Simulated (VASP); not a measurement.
# Ni (Fm-3m) in VASP: single point with LDA

Aim: the single point of Ni with LDA.

All numbers are computed with VASP 6.6.1; they aren't measurements. Logs are shortened: lines on timing, memory, paths and dates and some standing lists are left out, and cuts for length are marked.

### 1 The cell of the first run

It takes space group Fm-3m (No. 225, cubic). Conventional cell: a = 3.524 Å, b = 3.524 Å, c = 3.524 Å, α = 90.00°, β = 90.00°, γ = 90.00°. Within 3.3 Å of Ni (site symmetry m-3m) lie 12 Ni at 2.49 Å.

### 2 Single point, LDA, collinear spin, ferromagnetic start

The input, INCAR:

```
SYSTEM = Ni
  ALGO = Normal
  EDIFF = 1E-6
  ENCUT = 600
  GGA_COMPAT = .False.
  ISIF = 2
  ISMEAR = 0
  ISPIN = 2
  LASPH = .True.
  LCHARG = .False.
  LMAXMIX = 4
  LORBIT = 11
  LREAL = .False.
  LWAVE = .False.
  MAGMOM = 1.5
  NBANDS = 15
  NELM = 200
  PREC = Accurate
  SIGMA = 0.1
```

The input, KPOINTS:

```
k-points
0
Gamma
  11 11 11
  0 0 0
```

The input, POSCAR:

```
Ni
1.0
    0.0000000000      1.7619350000      1.7619350000
    1.7619350000      0.0000000000      1.7619350000
    1.7619350000      1.7619350000      0.0000000000
Ni
1
Direct
    0.0000000000      0.0000000000      0.0000000000
```

Potentials or basis: VASP PAW LDA potentials, release 64 (Ni).

Command:

```console
> cat potpaw_LDA.64/Ni/POTCAR > POTCAR
> mpirun -np 1 vasp_std > vasp.out
```

OUTCAR:

```text
SYSTEM = Ni
   EDIFF = 1E-6
   ENCUT = 600
   ISIF = 2
   ISMEAR = 0
   ISPIN = 2
   LASPH = .True.
   LORBIT = 11
   LREAL = .False.
   NELM = 200
   PREC = Accurate

 ion  position               nearest neighbor table
   1  0.000  0.000  0.000-

  LATTYP: Found a face centered cubic cell.
 ALAT       =     3.5238700000

  Lattice vectors:

 A1 = (   0.0000000000,   1.7619350000,   1.7619350000)
 A2 = (   1.7619350000,   0.0000000000,   1.7619350000)
 A3 = (   1.7619350000,   1.7619350000,   0.0000000000)

Analysis of symmetry for initial positions (statically):
=====================================================================
 Subroutine PRICEL returns:
 Original cell was already a primitive cell.

 Routine SETGRP: Setting up the symmetry group for a
 face centered cubic supercell.

 Subroutine GETGRP returns: Found 48 space group operations
 (whereof 48 operations were pure point group operations)
 out of a pool of 48 trial point group operations.

The static configuration has the point symmetry O_h .

Analysis of symmetry for dynamics (positions and initial velocities):
=====================================================================
 Subroutine PRICEL returns:
 Original cell was already a primitive cell.

 Routine SETGRP: Setting up the symmetry group for a
 face centered cubic supercell.

 Subroutine GETGRP returns: Found 48 space group operations
 (whereof 48 operations were pure point group operations)
 out of a pool of 48 trial point group operations.

The dynamic configuration has the point symmetry O_h .

Analysis of structural, dynamic, and magnetic symmetry:
=====================================================================
 Subroutine PRICEL returns:
 Original cell was already a primitive cell.

 Routine SETGRP: Setting up the symmetry group for a
 face centered cubic supercell.

 Subroutine GETGRP returns: Found 48 space group operations
 (whereof 48 operations were pure point group operations)
 out of a pool of 48 trial point group operations.

The overall configuration has the point symmetry O_h .

 Subroutine INISYM returns: Found 48 space group operations
 (whereof 48 operations are pure point group operations),
 and found     1 'primitive' translations

----------------------------------------------------------------------------------------

                                     Primitive cell

  volume of cell :      10.9396

  direct lattice vectors                    reciprocal lattice vectors
     0.000000000  1.761935000  1.761935000    -0.283778914  0.283778914  0.283778914
     1.761935000  0.000000000  1.761935000     0.283778914 -0.283778914  0.283778914
     1.761935000  1.761935000  0.000000000     0.283778914  0.283778914 -0.283778914

  length of vectors
     2.491752373  2.491752373  2.491752373     0.491519496  0.491519496  0.491519496

  position of ions in fractional coordinates (direct lattice)
     0.000000000  0.000000000  0.000000000

  ion indices of the primitive-cell ions
   primitive index   ion index
                 1           1

----------------------------------------------------------------------------------------

 KPOINTS: k-points

Automatic generation of k-mesh.
 Grid dimensions read from file:
 generate k-points for:   11   11   11

 Generating k-lattice:

  Cartesian coordinates                     Fractional coordinates (reciprocal lattice)
    -0.025798083  0.025798083  0.025798083     0.090909091  0.000000000  0.000000000
     0.025798083 -0.025798083  0.025798083     0.000000000  0.090909091  0.000000000
     0.025798083  0.025798083 -0.025798083     0.000000000  0.000000000  0.090909091

  Length of vectors
     0.044683591  0.044683591  0.044683591

  Shift w.r.t. Gamma in fractional coordinates (k-lattice)
     0.000000000  0.000000000  0.000000000

 Subroutine IBZKPT returns following result:
 ===========================================

 Found     56 irreducible k-points:

 Following reciprocal coordinates:
            Coordinates               Weight
  0.000000  0.000000  0.000000      1.000000
  0.090909  0.000000  0.000000      8.000000
  0.181818  0.000000  0.000000      8.000000
  0.272727  0.000000  0.000000      8.000000
  0.363636  0.000000  0.000000      8.000000
  0.454545  0.000000  0.000000      8.000000
[... 16 lines left out ...]
 -0.272727  0.181818  0.000000     24.000000
 -0.181818  0.181818  0.000000     12.000000
 [... further k-points ...]
   k-points           NKPTS =     56   k-points in BZ     NKDIM =     56   number of bands    NBANDS=     15
   number of dos      NEDOS =    301   number of ions     NIONS =      1
   total plane-waves  NPLWV =   8000
   dimension x,y,z NGX =    20 NGY =   20 NGZ =   20
   dimension x,y,z NGXF=    40 NGYF=   40 NGZF=   40
   ions per type =               1
   NGX,Y,Z   is equivalent  to a cutoff of  13.34, 13.34, 13.34 a.u.
   NGXF,Y,Z  is equivalent  to a cutoff of  26.69, 26.69, 26.69 a.u.
 SYSTEM =  Ni
   PREC   = accura    normal or accurate (medium, high low for compatibility)
   ISTART =      0    job   : 0-new  1-cont  2-samecut
   ICHARG =      2    charge: 1-file 2-atom 10-const
   ISPIN  =      2    spin polarized calculation?
   LNONCOLLINEAR =      F non collinear calculations
   LSORBIT =      F    spin-orbit coupling
   LASPH  =      T    aspherical Exc in radial PAW
   ENCUT  =  600.0 eV  44.10 Ry    6.64 a.u.   4.98  4.98  4.98*2*pi/ulx,y,z
   NELM   =    200;   NELMIN=  2; NELMDL= -5     # of ELM steps
   EDIFF  = 0.1E-05   stopping-criterion for ELM
   LREAL  =      F    real-space projection
   EDIFFG = 0.1E-04   stopping-criterion for IOM
   NSW    =      0    number of steps for IOM
   IBRION =     -1    ionic relax: 0-MD 1-quasi-New 2-CG
   NFREE  =      0    steps in history (QN), initial steepest desc. (CG)
   ISIF   =      2    stress and relaxation
   ISYM   =      2    0-nonsym 1-usesym 2-fastsym
   POTIM  = 0.5000    time-step for ionic-motion
   TEBEG  =    0.0;   TEEND  =   0.0 temperature during run
   PSTRESS=    0.0 pullay stress
   NELECT =      10.0000    total number of electrons
   NUPDOWN=      -1.0000    fix difference up-down
   EMIN   =  10.00;   EMAX   =-10.00  energy-range for DOS
   EFERMI =   0.00;   METHOD = LEGACY
   ISMEAR =     0;   SIGMA  =   0.10  broadening in eV -4-tet -1-fermi 0-gaus
   EFERMI_NEDOS =   21; number of points for ismear=-14 and -15
   IALGO  =     38    algorithm
   IMIX   =      4    mixing-type and parameters
     AMIX     =   0.40;   BMIX     =  1.00
     AMIX_MAG =   1.60;   BMIX_MAG =  1.00
  volume/ion in A,a.u.               =      10.94        73.82
  Fermi-wavevector in a.u.,A,eV,Ry     =   1.588821  3.002436 34.345893  2.524352
  Thomas-Fermi vector in A             =   2.687765
   LORBIT       =     11    0 simple, 1 ext, 2 COOP (PROOUT), +10 PAW based schemes
   GGA     = CA    functional components
   LHFCALC =     F    Hartree Fock is set to
   AEXX    =    0.0000 exact exchange contribution
   IVDW    =     0    specifies the selected vdW correction
   LEPSILON=     F    determine dielectric tensor
   LRPA    =     F    only Hartree local field effects (RPA)
 spin polarized calculation
 Gauss-broadening in eV      SIGMA  =   0.10
  energy-cutoff  :      600.00
  volume of cell :       10.94
 maximum number of plane-waves:       375
   NGX =  9   NGY =  9   NGZ =  9

 number of electron      10.0000010 magnetization       0.5681727

 Free energy of the ion-electron system (eV)
  ---------------------------------------------------
  ext. energy  EPLUGINS =         0.00000000
  ---------------------------------------------------
  free energy    TOTEN  =        -6.53042136 eV

  energy without entropy =       -6.52173037  energy(sigma->0) =       -6.52607586

 E-fermi :   8.9384     XC(G=0): -13.5799

 val. band max:        8.9288746633   @ k =   0.3636   0.2727   0.0000
 cond. band min:       8.9449645340   @ k =  -0.4545   0.4545   0.0000
 fundamental gap:      0.0160898707
 Fermi energy:         8.9384098065

 spin component 1

 k-point     1 :       0.0000    0.0000    0.0000
  band No.  band energies     occupation
      1       0.0063      1.00000
      2       6.6280      1.00000
      3       6.6280      1.00000
      4       6.6280      1.00000
      5       7.7683      1.00000
      6       7.7683      1.00000
      7      32.6903      0.00000
      8      36.3964      0.00000
      9      36.3964      0.00000
     10      36.3964      0.00000
     11      39.3444      0.00000
     12      39.3444      0.00000
     13      39.3444      0.00000
     14      42.5454      0.00000
     15      48.4592      0.00000
[... 397 lines left out ...]
 k-point    24 :      -0.1818    0.1818    0.0000
  band No.  band energies     occupation
      1       3.0629      1.00000
      2       6.0358      1.00000
      3       6.7293      1.00000
      4       7.2543      1.00000
      5       7.3444      1.00000
      6       8.5374      1.00000
      7      24.2380      0.00000
      8      25.0414      0.00000
      9      34.9268      0.00000
     10      35.8228      0.00000
     11      37.9969      0.00000
     12      40.9075      0.00000
     13      41.4342      0.00000
     14      47.0250      0.00000
     15      50.3019      0.00000

 [... further k-points ...]

 spin component 2

 k-point     1 :       0.0000    0.0000    0.0000
  band No.  band energies     occupation
      1       0.0382      1.00000
      2       7.2117      1.00000
      3       7.2117      1.00000
      4       7.2117      1.00000
      5       8.3058      1.00000
      6       8.3058      1.00000
      7      32.6640      0.00000
      8      36.4373      0.00000
      9      36.4373      0.00000
     10      36.4373      0.00000
     11      39.4923      0.00000
     12      39.4923      0.00000
     13      39.4923      0.00000
     14      42.5124      0.00000
     15      48.6139      0.00000
[... 397 lines left out ...]
 k-point    24 :      -0.1818    0.1818    0.0000
  band No.  band energies     occupation
      1       3.1276      1.00000
      2       6.5624      1.00000
      3       7.2532      1.00000
      4       7.8585      1.00000
      5       7.8638      1.00000
      6       9.1089      0.00794
      7      24.4135      0.00000
      8      25.1544      0.00000
      9      34.9616      0.00000
     10      35.9358      0.00000
     11      38.0065      0.00000
     12      41.0207      0.00000
     13      41.5458      0.00000
     14      47.2159      0.00000
     15      50.3399      0.00000

 [... further k-points ...]
[... 5 lines left out ...]
  --------------------------------------------------------------------------------------
  -------------------------------------------------------------------------------------
  Total       -1.2401149     -1.2401149     -1.2401149     -0.0000000     -0.0000000      0.0000000
  in kB     -181.6238381   -181.6238381   -181.6238381     -0.0000000     -0.0000000      0.0000000
  external PRESSURE =    -181.6238381 kB  Pullay stress =       0.0000000 kB

 VOLUME and BASIS-vectors are now :
 -----------------------------------------------------------------------------
  energy-cutoff  :      600.00
  volume of cell :       10.94
      direct lattice vectors                 reciprocal lattice vectors
     0.000000000  1.761935000  1.761935000    -0.283778914  0.283778914  0.283778914
     1.761935000  0.000000000  1.761935000     0.283778914 -0.283778914  0.283778914
     1.761935000  1.761935000  0.000000000     0.283778914  0.283778914 -0.283778914

 POSITION                                       TOTAL-FORCE (eV/Angst)
 -----------------------------------------------------------------------------------
      0.00000      0.00000      0.00000        -0.000000     -0.000000     -0.000000
 -----------------------------------------------------------------------------------
    total drift:                                0.000000     -0.000000      0.000000

  FREE ENERGIE OF THE ION-ELECTRON SYSTEM (eV)
  ---------------------------------------------------
  free  energy   TOTEN  =        -6.5304213563 eV

  energy  without entropy=       -6.5217303663  energy(sigma->0) =       -6.52607586

 total charge

# of ion       s       p       d       tot
------------------------------------------
    1        0.496   0.491   8.324   9.311

 magnetization (x)

# of ion       s       p       d       tot
------------------------------------------
    1       -0.006  -0.020   0.600   0.575
```

Wall time 31 s (1 thread of Intel Xeon 8481C, shared host); peak memory 0.13 GiB.

What came out:

```yaml
Free_energy: -6.5304 eV
Pressure: -18.2 GPa
Net_moment: 0.57 μB per cell
Site_moments: Ni +0.57 μB
Valence_electrons_inside_the_program's_atomic_spheres: Ni 9.31
```

Levels at points of the mesh, in eV from the Fermi level:
Spin up:
```
           k point  band 2  band 3  band 4  band 5  band 6  band 7  band 8  band 9
(0.00, 0.00, 0.00)   -2.31   -2.31   -2.31   -1.17   -1.17   23.75   27.46   27.46
```
Spin down:
| k point | band 1 | band 2 | band 3 | band 4 | band 5 | band 6 | band 7 | band 8 | band 9 | band 10 |
| --- | --- | --- | --- | --- | --- | --- | --- | --- | --- | --- |
| (0.00, 0.00, 0.00) | -8.90 | -1.73 | -1.73 | -1.73 | -0.63 | -0.63 | 23.73 | 27.50 | 27.50 | 27.50 |

Caveat: the cell stands under tension.
